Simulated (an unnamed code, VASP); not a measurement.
One calculation of Ge, two programs

INCAR

```
PREC = Accurate
ENCUT = 520
EDIFF = 1E-6
ISMEAR = 0
SIGMA = 0.1
LREAL = False
LASPH = True
NELM = 60
ALGO = Normal
ISIF = 2
LWAVE = False
LCHARG = False
GGA = PE
NBANDS = 73
```

The input KPOINTS:

```
Automatic mesh
0
Gamma
  3 3 4
```

POSCAR

```
Ge
1.0
    7.2726087600      0.0000000000      0.0000000000
   -3.6363043800      6.2982639400      0.0000000000
    0.0000000000      0.0000000000      4.4082381500
Ge
9
Direct
    0.2461255800      0.9896976400      0.8527552900
    0.0103023600      0.2564279400      0.5194219600
    0.7435720600      0.7538744200      0.1860886200
    0.0103023600      0.7538744200      0.4805780400
    0.7435720600      0.9896976400      0.8139113800
    0.2461255800      0.2564279400      0.1472447100
    0.2520749900      0.7479250100      0.1666666700
    0.2520749900      0.5041499700      0.8333333300
    0.4958500300      0.7479250100      0.5000000000
```

Input for the unnamed code:

```yaml
crystal:
  lattice:
    - [7.27260876, 0.0, 0.0]
    - [-3.63630438, 6.29826394, 0.0]
    - [0.0, 0.0, 4.40823815]
  atoms:
    - { symbol: Ge, position: [0.24612558, 0.98969764, 0.85275529] }
    - { symbol: Ge, position: [0.01030236, 0.25642794, 0.51942196] }
    - { symbol: Ge, position: [0.74357206, 0.75387442, 0.18608862] }
    - { symbol: Ge, position: [0.01030236, 0.75387442, 0.48057804] }
    - { symbol: Ge, position: [0.74357206, 0.98969764, 0.81391138] }
    - { symbol: Ge, position: [0.24612558, 0.25642794, 0.14724471] }
    - { symbol: Ge, position: [0.25207499, 0.74792501, 0.16666667] }
    - { symbol: Ge, position: [0.25207499, 0.50414997, 0.83333333] }
    - { symbol: Ge, position: [0.49585003, 0.74792501, 0.5] }
basis:
  ecutwfc: 420
kpoints:
  mp_grid: { grid: [3, 3, 4] }
hamiltonian:
  xc: pbe
scf:
  occupations: { method: gaussian, width: 0.1 }
  lower_state_search: "off"
output:
  forces: true
  stress: true
  eigenvalues: true
```

Alike in both runs: task single point; functional PBE; k mesh 3 × 3 × 4; occupations gaussian, width 0.1 eV; no spin polarisation.

|  | VASP | unnamed code |
| --- | --- | --- |
| version | VASP 6.6.1 | unnamed code |
| potentials or method | VASP PAW PBE potentials, release 64 (Ge_d) | scalar-relativistic, plane waves, PAW |
| plane-wave cutoff (eV) | 520 | 420 |
| valence electrons in the cell | 126 | 126 |

```tsv
	VASP	unnamed code	unnamed code less VASP
gap on the k mesh at the Fermi level (eV)	none	none	-
pressure (GPa)	18.2	18.2	+0.04
traceless stress, the component that is largest in VASP (GPa)	-1.14	-1.13	+0.013
rms of the force components (eV/Å)	0.958	0.960	+0.0024
```

Atom by atom the forces differ by 0.003 eV/Å (rms over components). A gap of «none» marks a metal or a gap that the smearing closes.

Run times:

|  | unnamed code | VASP |
| --- | --- | --- |
| wall time | 4.4 s | not given |
| run on | 1 thread | 1 core |
| processor | AMD EPYC 9R45 (Zen 5) | AMD EPYC 9R45 (Zen 5) |
| launch command | `dft run input.yaml --threads 1 --pin off --max-ram 2560MiB --backend cpu --events-out ev --progress --plain --runs-dir out` | `mpirun -np 1 vasp_std > vasp.out` |

Each time is that of a single run on a host shared with other jobs, which can slow it. A time includes anything else that the run computed. The unnamed code was a development build. These times show the scale of the cost.
